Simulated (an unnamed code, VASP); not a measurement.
Cs in VASP and in the unnamed code

```
Cs
1.0
    -3.02250    3.02250    3.02250
     3.02250   -3.02250    3.02250
     3.02250    3.02250   -3.02250
Cs
1
Direct
  0.00000 0.00000 0.00000
```

Alike in both runs: functional PBEsol; k mesh 8 × 8 × 8; occupations fermi-dirac, width 0.1 eV; no spin polarisation.

The unnamed code relaxed the structure, and its values are those at the end. VASP's run is a single point on that final structure, the one shown.

|  | VASP | unnamed code |
| --- | --- | --- |
| version | VASP 6.6.1 | unnamed code |
| potentials or method | VASP PAW PBE potentials, release 64 (Cs_sv) | plane waves (420 eV) with PAW (set soft_1), scalar-relativistic |
| plane-wave cutoff (eV) | 500 | 420 |
| valence electrons in the cell | 9 | 9 |

|  | VASP | unnamed code | unnamed code less VASP |
| --- | --- | --- | --- |
| pressure (GPa) | 0.0 | 0.0 | +0.01 |

VASP's potentials were made for PBE, not for PBEsol, and the unnamed code warns of the same on its side.

Spin-orbit coupling is off throughout.

Run times:

|  | VASP | unnamed code |
| --- | --- | --- |
| wall time | not given | 3.7 s |
| run on | 1 core | 2 threads |
| processor | Intel Xeon 8259CL | Intel Xeon Platinum 8259CL (Skylake/Cascade Lake) |
| launch command | `mpirun -np 1 vasp_std > vasp.out` | `dft run input.yaml --threads 2 --pin off --max-ram 5120MiB --backend cpu --events-out ev --progress --plain --runs-dir out` |

Each time is that of a single run on a shared host, so it is rough. The unnamed code's time covers its whole relaxation, of 2 steps. The unnamed code was a development build. These times show the scale of the cost.
